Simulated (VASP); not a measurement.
# GaP in VASP: notebook

Runs on GaP. Level: LDA. Tasks: single point.

All numbers are computed with VASP 6.6.1; they aren't measurements. Logs are shortened: lines on timing, memory, paths and dates and some standing lists are left out, and cuts for length are marked.

### Step 1. The cell of the first run

The cell holds a slab with vacuum, 2 atoms: a = 3.832 Å, b = 3.832 Å, c = 28.000 Å, α = 90.00°, β = 90.00°, γ = 120.00°.

### Step 2. Single point, LDA

File INCAR:

```
PREC = Accurate
ENCUT = 400
EDIFF = 1E-6
ISMEAR = 0
SIGMA = 0.02
LREAL = False
LASPH = True
NELM = 120
ALGO = Normal
ISIF = 2
LWAVE = False
LCHARG = False
LDIPOL = True
IDIPOL = 3
DIPOL = 0.5 0.5 0.500
GGA = CA
NBANDS = 16
GGA_COMPAT = False
NELMDL = -8
```

File KPOINTS:

```
Automatic mesh
0
Gamma
  9 9 1
```

File POSCAR:

```
GaP
1.0
    3.8320000000      0.0000000000      0.0000000000
   -1.9160000000      3.3186093473      0.0000000000
    0.0000000000      0.0000000000     28.0000000000
Ga P
1 1
Direct
    0.3333333333      0.6666666667      0.5051071429
    0.6666666667      0.3333333333      0.4948928571
```

Potentials or basis: VASP PAW LDA potentials, release 64 (Ga_d, P).

Launch:

```console
$ cat potpaw_LDA.64/Ga_d/POTCAR potpaw_LDA.64/P/POTCAR > POTCAR
$ mpirun -np 1 vasp_std > vasp.out
```

OUTCAR:

```text
PREC = Accurate
   ENCUT = 400
   EDIFF = 1E-6
   ISMEAR = 0
   LREAL = False
   LASPH = True
   NELM = 120
   ISIF = 2
   GGA = CA
   NELMDL = -8

 ion  position               nearest neighbor table
   1  0.333  0.667  0.505-   2 2.23   2 2.23   2 2.23
   2  0.667  0.333  0.495-   1 2.23   1 2.23   1 2.23

  LATTYP: Found a hexagonal cell.
 ALAT       =     3.8320000000
 C/A-ratio  =     7.3068893528

  Lattice vectors:

 A1 = (   3.8320000000,   0.0000000000,   0.0000000000)
 A2 = (  -1.9160000000,   3.3186093473,   0.0000000000)
 A3 = (   0.0000000000,   0.0000000000,  28.0000000000)

Analysis of symmetry for initial positions (statically):
=====================================================================
 Subroutine PRICEL returns:
 Original cell was already a primitive cell.

 Routine SETGRP: Setting up the symmetry group for a
 hexagonal supercell.

 Subroutine GETGRP returns: Found  6 space group operations
 (whereof  6 operations were pure point group operations)
 out of a pool of 24 trial point group operations.

The static configuration has the point symmetry C_3v.

Analysis of symmetry for dynamics (positions and initial velocities):
=====================================================================
 Subroutine PRICEL returns:
 Original cell was already a primitive cell.

 Routine SETGRP: Setting up the symmetry group for a
 hexagonal supercell.

 Subroutine GETGRP returns: Found  6 space group operations
 (whereof  6 operations were pure point group operations)
 out of a pool of 24 trial point group operations.

The dynamic configuration has the point symmetry C_3v.

 Subroutine INISYM returns: Found  6 space group operations
 (whereof  6 operations are pure point group operations),
 and found     1 'primitive' translations

----------------------------------------------------------------------------------------

                                     Primitive cell

  volume of cell :     356.0735

  direct lattice vectors                    reciprocal lattice vectors
     3.832000000  0.000000000  0.000000000     0.260960334  0.150665519  0.000000000
    -1.916000000  3.318609347  0.000000000     0.000000000  0.301331038  0.000000000
     0.000000000  0.000000000 28.000000000     0.000000000  0.000000000  0.035714286

  length of vectors
     3.832000000  3.832000000 28.000000000     0.301331038  0.301331038  0.035714286

  position of ions in fractional coordinates (direct lattice)
     0.333333333  0.666666667  0.505107143
     0.666666667  0.333333333  0.494892857

  ion indices of the primitive-cell ions
   primitive index   ion index
                 1           1
                 2           2

----------------------------------------------------------------------------------------

 KPOINTS: Automatic mesh

Automatic generation of k-mesh.
 Grid dimensions read from file:
 generate k-points for:    9    9    1

 Generating k-lattice:

  Cartesian coordinates                     Fractional coordinates (reciprocal lattice)
     0.028995593  0.016740613  0.000000000     0.111111111  0.000000000  0.000000000
     0.000000000  0.033481226  0.000000000     0.000000000  0.111111111  0.000000000
     0.000000000  0.000000000  0.035714286     0.000000000  0.000000000  1.000000000

  Length of vectors
     0.033481226  0.033481226  0.035714286

  Shift w.r.t. Gamma in fractional coordinates (k-lattice)
     0.000000000  0.000000000  0.000000000

 Subroutine IBZKPT returns following result:
 ===========================================

 Found     12 irreducible k-points:

 Following reciprocal coordinates:
            Coordinates               Weight
  0.000000  0.000000  0.000000      1.000000
  0.111111  0.000000  0.000000      6.000000
  0.222222 -0.000000  0.000000      6.000000
  0.333333  0.000000  0.000000      6.000000
  0.444444 -0.000000  0.000000      6.000000
  0.111111  0.111111  0.000000      6.000000
  0.222222  0.111111  0.000000     12.000000
  0.333333  0.111111  0.000000     12.000000
  0.444444  0.111111  0.000000      6.000000
  0.222222  0.222222  0.000000      6.000000
  0.333333  0.222222  0.000000     12.000000
  0.333333  0.333333  0.000000      2.000000
   k-points           NKPTS =     12   k-points in BZ     NKDIM =     12   number of bands    NBANDS=     16
   number of dos      NEDOS =    301   number of ions     NIONS =      2
   total plane-waves  NPLWV = 150528
   dimension x,y,z NGX =    28 NGY =   28 NGZ =  192
   dimension x,y,z NGXF=    56 NGYF=   56 NGZF=  384
   ions per type =               1   1
   NGX,Y,Z   is equivalent  to a cutoff of  12.15, 12.15, 11.40 a.u.
   NGXF,Y,Z  is equivalent  to a cutoff of  24.29, 24.29, 22.80 a.u.
 SYSTEM =  unknown system
   PREC   = accura    normal or accurate (medium, high low for compatibility)
   ISTART =      0    job   : 0-new  1-cont  2-samecut
   ICHARG =      2    charge: 1-file 2-atom 10-const
   ISPIN  =      1    spin polarized calculation?
   LNONCOLLINEAR =      F non collinear calculations
   LSORBIT =      F    spin-orbit coupling
   LASPH  =      T    aspherical Exc in radial PAW
   ENCUT  =  400.0 eV  29.40 Ry    5.42 a.u.   6.25  6.25 45.66*2*pi/ulx,y,z
   NELM   =    120;   NELMIN=  2; NELMDL= -8     # of ELM steps
   EDIFF  = 0.1E-05   stopping-criterion for ELM
   LREAL  =      F    real-space projection
   EDIFFG = 0.1E-04   stopping-criterion for IOM
   NSW    =      0    number of steps for IOM
   IBRION =     -1    ionic relax: 0-MD 1-quasi-New 2-CG
   NFREE  =      0    steps in history (QN), initial steepest desc. (CG)
   ISIF   =      2    stress and relaxation
   ISYM   =      2    0-nonsym 1-usesym 2-fastsym
   POTIM  = 0.5000    time-step for ionic-motion
   TEBEG  =    0.0;   TEEND  =   0.0 temperature during run
   PSTRESS=    0.0 pullay stress
   NELECT =      18.0000    total number of electrons
   NUPDOWN=      -1.0000    fix difference up-down
   EMIN   =  10.00;   EMAX   =-10.00  energy-range for DOS
   EFERMI =   0.00;   METHOD = LEGACY
   ISMEAR =     0;   SIGMA  =   0.02  broadening in eV -4-tet -1-fermi 0-gaus
   EFERMI_NEDOS =   21; number of points for ismear=-14 and -15
   IALGO  =     38    algorithm
   IMIX   =      4    mixing-type and parameters
     AMIX     =   0.40;   BMIX     =  1.00
     AMIX_MAG =   1.60;   BMIX_MAG =  1.00
  volume/ion in A,a.u.               =     178.04      1201.45
  Fermi-wavevector in a.u.,A,eV,Ry     =   0.605321  1.143891  4.985359  0.366414
  Thomas-Fermi vector in A             =   1.659002
   LORBIT       =      0    0 simple, 1 ext, 2 COOP (PROOUT), +10 PAW based schemes
   GGA     = CA    functional components
   LHFCALC =     F    Hartree Fock is set to
   AEXX    =    0.0000 exact exchange contribution
   IVDW    =     0    specifies the selected vdW correction
   LEPSILON=     F    determine dielectric tensor
   LRPA    =     F    only Hartree local field effects (RPA)
 non-spin polarized calculation
 Gauss-broadening in eV      SIGMA  =   0.02
  energy-cutoff  :      400.00
  volume of cell :      356.07
 maximum number of plane-waves:      6523
 NGX is ok and might be reduce to    28
   NGX = 13   NGY = 13   NGZ = 91

 dipolmoment           0.000000      0.000000      0.000001 electrons x Angstroem

 number of electron      18.0000006 magnetization

 dipolmoment           0.000000      0.000000     -0.038509 electrons x Angstroem

 Free energy of the ion-electron system (eV)
  ---------------------------------------------------
  ext. energy  EPLUGINS =         0.00000000
  ---------------------------------------------------
  free energy    TOTEN  =        -9.31283211 eV

  energy without entropy =       -9.31283211  energy(sigma->0) =       -9.31283211

 E-fermi :  -4.3551     XC(G=0):  -1.6297

 val. band max:       -4.4492769750   @ k =   0.3333   0.3333   0.0000
 cond. band min:      -2.6720574913   @ k =   0.0000   0.0000   0.0000
 fundamental gap:      1.7772194837
 Fermi energy:        -4.3550845702

 k-point     1 :       0.0000    0.0000    0.0000
  band No.  band energies     occupation
      1     -19.2583      2.00000
      2     -19.1328      2.00000
      3     -19.1328      2.00000
      4     -19.0409      2.00000
      5     -19.0409      2.00000
      6     -15.7549      2.00000
[... 8 lines left out ...]
     15       1.0225      0.00000
     16       1.5235      0.00000

 k-point     2 :       0.1111    0.0000    0.0000
  band No.  band energies     occupation
      1     -19.2513      2.00000
      2     -19.1337      2.00000
      3     -19.1258      2.00000
      4     -19.0435      2.00000
      5     -19.0408      2.00000
      6     -15.6242      2.00000
[... 8 lines left out ...]
     15       1.1634      0.00000
     16       1.6139      0.00000

 k-point     3 :       0.2222   -0.0000    0.0000
  band No.  band energies     occupation
      1     -19.2390      2.00000
      2     -19.1323      2.00000
      3     -19.1089      2.00000
      4     -19.0500      2.00000
      5     -19.0399      2.00000
      6     -15.2388      2.00000
[... 8 lines left out ...]
     15       1.8398      0.00000
     16       2.1906      0.00000

 k-point     4 :       0.3333    0.0000    0.0000
  band No.  band energies     occupation
      1     -19.2346      2.00000
      2     -19.1236      2.00000
      3     -19.0915      2.00000
      4     -19.0569      2.00000
      5     -19.0368      2.00000
      6     -14.6434      2.00000
[... 8 lines left out ...]
     15       3.1037      0.00000
     16       3.1970      0.00000

 k-point     5 :       0.4444   -0.0000    0.0000
  band No.  band energies     occupation
      1     -19.2362      2.00000
      2     -19.1150      2.00000
      3     -19.0822      2.00000
      4     -19.0609      2.00000
      5     -19.0326      2.00000
      6     -14.0458      2.00000
[... 8 lines left out ...]
     15       3.7419      0.00000
     16       4.1537      0.00000

 k-point     6 :       0.1111    0.1111    0.0000
  band No.  band energies     occupation
      1     -19.2411      2.00000
      2     -19.1347      2.00000
      3     -19.1132      2.00000
      4     -19.0478      2.00000
      5     -19.0406      2.00000
      6     -15.3655      2.00000
[... 8 lines left out ...]
     15       1.6801      0.00000
     16       2.1297      0.00000

 k-point     7 :       0.2222    0.1111    0.0000
  band No.  band energies     occupation
      1     -19.2311      2.00000
      2     -19.1316      2.00000
      3     -19.0964      2.00000
      4     -19.0540      2.00000
      5     -19.0391      2.00000
      6     -14.8688      2.00000
[... 8 lines left out ...]
     15       2.2511      0.00000
     16       2.7777      0.00000

 k-point     8 :       0.3333    0.1111    0.0000
  band No.  band energies     occupation
      1     -19.2286      2.00000
      2     -19.1222      2.00000
      3     -19.0856      2.00000
      4     -19.0588      2.00000
      5     -19.0361      2.00000
      6     -14.2334      2.00000
[... 8 lines left out ...]
     15       3.3224      0.00000
     16       3.4504      0.00000

 k-point     9 :       0.4444    0.1111    0.0000
  band No.  band energies     occupation
      1     -19.2291      2.00000
      2     -19.1170      2.00000
      3     -19.0825      2.00000
      4     -19.0604      2.00000
      5     -19.0344      2.00000
      6     -13.8581      2.00000
[... 8 lines left out ...]
     15       4.2922      0.00000
     16       4.4258      0.00000

 k-point    10 :       0.2222    0.2222    0.0000
  band No.  band energies     occupation
      1     -19.2204      2.00000
      2     -19.1299      2.00000
      3     -19.0872      2.00000
      4     -19.0571      2.00000
      5     -19.0388      2.00000
      6     -14.3091      2.00000
[... 8 lines left out ...]
     15       2.9345      0.00000
     16       3.1931      0.00000

 k-point    11 :       0.3333    0.2222    0.0000
  band No.  band energies     occupation
      1     -19.2139      2.00000
      2     -19.1250      2.00000
      3     -19.0851      2.00000
      4     -19.0580      2.00000
      5     -19.0397      2.00000
      6     -13.7677      2.00000
[... 8 lines left out ...]
     15       4.0528      0.00000
     16       4.2842      0.00000

 k-point    12 :       0.3333    0.3333    0.0000
  band No.  band energies     occupation
      1     -19.2052      2.00000
      2     -19.1269      2.00000
      3     -19.0864      2.00000
      4     -19.0563      2.00000
      5     -19.0434      2.00000
      6     -13.5362      2.00000
[... 8 lines left out ...]
     15       4.0829      0.00000
     16       4.3550      0.00000

------------------------ aborting loop because EDIFF is reached ----------------------------------------

 vacuum level on the upper side and lower side of the slab       (xc-potential included)        -0.275         0.261

  FORCE on cell =-STRESS in cart. coord.  units (eV):
  Direction    XX          YY          ZZ          XY          YZ          ZX
  --------------------------------------------------------------------------------------
  -------------------------------------------------------------------------------------
  Total       -0.0110544     -0.0110544     -0.0428598      0.0000000     -0.0000000      0.0000000
  in kB       -0.0497403     -0.0497403     -0.1928506      0.0000000     -0.0000000      0.0000000
  external PRESSURE =      -0.0974437 kB  Pullay stress =       0.0000000 kB

 VOLUME and BASIS-vectors are now :
 -----------------------------------------------------------------------------
  energy-cutoff  :      400.00
  volume of cell :      356.07
      direct lattice vectors                 reciprocal lattice vectors
     3.832000000  0.000000000  0.000000000     0.260960334  0.150665519  0.000000000
    -1.916000000  3.318609347  0.000000000     0.000000000  0.301331038  0.000000000
     0.000000000  0.000000000 28.000000000     0.000000000  0.000000000  0.035714286

 POSITION                                       TOTAL-FORCE (eV/Angst)
 -----------------------------------------------------------------------------------
     -0.00000      2.21241     14.14300         0.000000      0.000000      0.045274
      1.91600      1.10620     13.85700        -0.000000     -0.000000     -0.045274
 -----------------------------------------------------------------------------------
    total drift:                               -0.000000     -0.000000      0.000483

  FREE ENERGIE OF THE ION-ELECTRON SYSTEM (eV)
  ---------------------------------------------------
  free  energy   TOTEN  =        -9.3128321121 eV

  energy  without entropy=       -9.3128321121  energy(sigma->0) =       -9.31283211

 vacuum level on the upper side and lower side of the slab         0.820         1.369
```

Wall time 2.3 min (1 thread of Intel Xeon 8481C, shared host); peak memory 0.3 GiB.

What came out:

| Item | Value |
| --- | --- |
| Free energy | -9.3128 eV |
| Largest force | 0.045 eV/Å |
| Band gap on the k mesh | 1.78 eV (least direct gap 2.17 eV) |

Forces on the atoms (eV/Å):
```
Ga   0.000  0.000  0.045
P    0.000  0.000 -0.045
```

### Step 3. Single point, LDA

This run uses another cell than the first one.

INCAR is that of step 2.

KPOINTS is that of step 2.

File POSCAR:

```
GaP
1.0
    3.7830000000      0.0000000000      0.0000000000
   -1.8915000000      3.2761741025      0.0000000000
    0.0000000000      0.0000000000     28.0000000000
Ga P
1 1
Direct
    0.3333333333      0.6666666667      0.5051071429
    0.6666666667      0.3333333333      0.4948928571
```

Potentials or basis: VASP PAW LDA potentials, release 64 (Ga_d, P).

Launch:

```console
$ cat potpaw_LDA.64/Ga_d/POTCAR potpaw_LDA.64/P/POTCAR > POTCAR
$ mpirun -np 1 vasp_std > vasp.out
```

It took 2 min on 1 thread of Intel Xeon (Emerald Rapids), shared host; peak memory 0.31 GiB.

The run converged. Its results:

```
Free energy            : -9.2967 eV
Largest force          : 0.110 eV/Å
Band gap on the k mesh : 2.11 eV (least direct gap 2.19 eV)
```

Forces in eV/Å, atoms in the order of the input:
```
Ga   0.000  0.000  0.110
P    0.000  0.000 -0.110
```

Levels at points of the mesh, in eV from the valence-band top:
```csv
k point,band 5,band 6,band 7,band 8,band 9,band 10,band 11,band 12,band 13,band 14
"(0.00, 0.00, 0.00)",-14.57,-11.44,-2.51,-0.50,-0.50,2.11,3.99,4.85,4.85,5.27
```

### Step 4. Single point, LDA

This run uses another cell than the first one.

File INCAR:

```
PREC     = Accurate       # precision mode
ENCUT    = 400            # plane-wave cutoff, eV
EDIFF    = 1E-6           # SCF threshold, eV
ISMEAR   = 0              # smearing method
SIGMA    = 0.02           # smearing width, eV
LREAL    = False          # projectors in reciprocal space
LASPH    = True           # aspherical terms in the spheres
NELM     = 120            # most SCF steps
ALGO     = Normal         # electronic algorithm
ISIF     = 2              # what is computed and relaxed
LWAVE    = False          # write WAVECAR
LCHARG   = False          # write CHGCAR
LDIPOL   = True         
IDIPOL   = 3            
DIPOL    = 0.5 0.5 0.500
NBANDS   = 16             # bands
GGA_COMPAT= False        
NELMDL   = -8
```

KPOINTS is that of step 3.

File POSCAR:

```
GaP
1.0
    3.6350000000      0.0000000000      0.0000000000
   -1.8175000000      3.1480023428      0.0000000000
    0.0000000000      0.0000000000     28.0000000000
Ga P
1 1
Direct
    0.3333333333      0.6666666667      0.5178571429
    0.6666666667      0.3333333333      0.4821428571
```

Launch:

```console
$ cat potpaw_LDA.64/Ga_d/POTCAR potpaw_LDA.64/P/POTCAR > POTCAR
$ mpirun -np 1 vasp_std > vasp.out
```

Wall time 60 s (1 thread of Intel Xeon 8481C, shared host); peak memory 0.26 GiB.

The run converged. Its results:

```
Free energy            : -8.7031 eV
Largest force          : 2.096 eV/Å
Band gap on the k mesh : 0.02 eV (least direct gap 0.43 eV)
```

Forces in eV/Å, atoms in the order of the input:
```
Ga   0.000  0.000 -2.096
P    0.000  0.000  2.096
```

Levels at points of the mesh, in eV from the valence-band top:
| k point | band 5 | band 6 | band 7 | band 8 | band 9 | band 10 | band 11 | band 12 | band 13 | band 14 |
| --- | --- | --- | --- | --- | --- | --- | --- | --- | --- | --- |
| (0.00, 0.00, 0.00) | -15.04 | -12.04 | -4.66 | 0.00 | 0.00 | 0.43 | 3.00 | 3.38 | 3.78 | 4.43 |

Caveat: semilocal functionals underestimate gaps, and a narrow one can read as zero.

(Part 1 of 2 ends here.)
